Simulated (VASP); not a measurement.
Input of a VASP 6.6.1 run:

INCAR

```
ALGO = Normal ; EDIFF = 1E-6
ENCUT = 600 ; GGA = PE
GGA_COMPAT = False ; ISIF = 2
ISMEAR = 0 ; LASPH = True
LCHARG = False ; LREAL = False
LWAVE = False ; NBANDS = 18
NELM = 120 ; PREC = Accurate
SIGMA = 0.2
```

File KPOINTS:

```
k-points
0
Gamma
  4 4 4
```

File POSCAR:

```
BeTe3
1.0
    0.0000000000      3.6745203860      3.6745203860
    3.6745203860      0.0000000000      3.6745203860
    3.6745203860      3.6745203860      0.0000000000
Be Te
1 3
Direct
    0.5000000000      0.5000000000      0.5000000000
    0.0000000000      0.0000000000      0.0000000000
    0.2500000000      0.2500000000      0.2500000000
    0.7500000000      0.7500000000      0.7500000000
```

Potentials or basis: VASP PAW PBE potentials, release 64 (Be, Te).

Command:

```console
$ cat potpaw_PBE.64/Be/POTCAR potpaw_PBE.64/Te/POTCAR > POTCAR
$ mpirun -np 1 vasp_std > vasp.out
```

Problem. What does it give for the pressure?

Solution. -0.5 GPa.

Problem. Predict the band gap on the k mesh.

Solution. Zero (bands 10 and 11 overlap by 1.53 eV).

Caveat: the k points lie up to 0.37 Å⁻¹ apart, too coarse for converged energies and pressures of a metal; spin-orbit coupling is left out, which moves the levels of the heavy elements.

The PBE single point behind this (4 atoms in its input) took 16 s of wall time on one MPI rank of Intel Xeon 8481C. The host was shared with other jobs, which can slow a run.
